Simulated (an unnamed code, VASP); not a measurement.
Two plane-wave programs on Ga3MoRu

```
Ga Mo Ru
1.0
     6.17755    0.00000    0.00000
    -3.08878    5.34992    0.00000
     0.00000    0.00000    5.09638
Ga Mo Ru
6 2 2
Direct
  0.82963 0.17037 0.75000
  0.65925 0.82963 0.25000
  0.17037 0.34075 0.25000
  0.82963 0.65925 0.75000
  0.34075 0.17037 0.75000
  0.17037 0.82963 0.25000
  0.00000 0.00000 0.00000
  0.00000 0.00000 0.50000
  0.66667 0.33333 0.25000
  0.33333 0.66667 0.75000
```

Change from the starting cell: species swapped into the BaNbS3 type (P6_3/mmc, No. 194).

Alike in both runs: task relaxation of cell and atoms; functional PBE; k mesh 3 × 3 × 4; occupations gaussian, width 0.1 eV; no spin polarisation.

|  | VASP | unnamed code |
| --- | --- | --- |
| version | VASP 6.6.1 | unnamed code |
| potentials or method | VASP PAW PBE potentials, release 64 (Ga_d, Mo_sv, Ru_pv) | scalar-relativistic, plane waves, PAW |
| plane-wave cutoff (eV) | 600 | 420 |
| valence electrons in the cell | 134 | 138 |

|  | VASP | unnamed code | unnamed code less VASP |
| --- | --- | --- | --- |
| gap on the k mesh at the Fermi level, each at its own relaxed structure (eV) | none | none | - |
| relaxed volume (Å³/atom) | 17.44 | 17.39 | -0.050 |
| relaxed length of the cell vector where the two differ most in proportion (Å) | 4.975 | 4.968 | -0.0070 |

A gap of «none» marks a metal or a gap that the smearing closes. VASP's potentials hold 134 valence electrons a cell and the unnamed code's 138, so a difference there can come from the potentials and not from the codes.

The k mesh is coarse, so the values compare programs but aren't converged.

How long it took:

- unnamed code: 160 s of wall time on 1 thread of an Intel Xeon at 2.5 GHz (Skylake/Cascade Lake), started by `dft run input.yaml --threads 1 --pin off --max-ram 2560MiB --backend cpu --events-out ev --progress --plain --runs-dir out`.

Each run was timed once on a host shared with other jobs, which can slow it. The unnamed code's time covers its whole relaxation, of 8 steps. The unnamed code was a development build.
